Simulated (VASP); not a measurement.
A run of VASP 6.6.1 is set up as follows.

Contents of INCAR:

```
ALGO = Normal
EDIFF = 1E-6
ENCUT = 410
GGA = PS
GGA_COMPAT = False
ISIF = 2
ISMEAR = -1
LASPH = True
LCHARG = False
LREAL = False
LWAVE = False
NBANDS = 66
NELM = 120
PREC = Accurate
SIGMA = 0.05
```

Contents of KPOINTS:

```
k-points
0
Gamma
  6 4 3
```

POSCAR

```
SnGe
1.0
    2.8377960000     -2.8377960000      0.0000000000
    0.0000000000      0.0000000000      5.6755920000
   -6.6327360164     -6.6327360164      0.0000000000
Ge Sn
4 4
Direct
    0.0000000000      0.9971960000      0.9910890000
    0.0000000000      0.2528030000      0.2001420000
    0.5000000000      0.4971970000      0.2001420000
    0.5000000000      0.7528040000      0.9910890000
    0.0000000000      0.2041300000      0.7386000000
    0.0000000000      0.0458720000      0.4526340000
    0.5000000000      0.5458700000      0.7386000000
    0.5000000000      0.7041280000      0.4526340000
```

Potentials or basis: VASP PAW PBE potentials, release 64 (Ge_d, Sn_d).

Run with:

```console
$ cat potpaw_PBE.64/Ge_d/POTCAR potpaw_PBE.64/Sn_d/POTCAR > POTCAR
$ mpirun -np 1 vasp_std > vasp.out
```

Estimate the largest force.

0.014 eV/Å.

What does it give for the pressure?

2.2 GPa.

What does it give for the band gap on the k mesh?

Zero (bands 56 and 57 overlap by 1.29 eV).

Stress tensor (GPa, compression positive):
```
 1.50 -1.73  0.00
-1.73  1.50  0.00
 0.00  0.00  3.50
```

Caveat: the PAW data sets were made with another functional, which shifts forces and pressure a little; spin-orbit coupling is left out, which moves the levels of the heavy elements.

Cost: the PBEsol single point behind this (8 atoms in its input) took 4.5 min of wall time on one MPI rank of virtual AMD Turin. The host was shared with other jobs, which can slow a run.
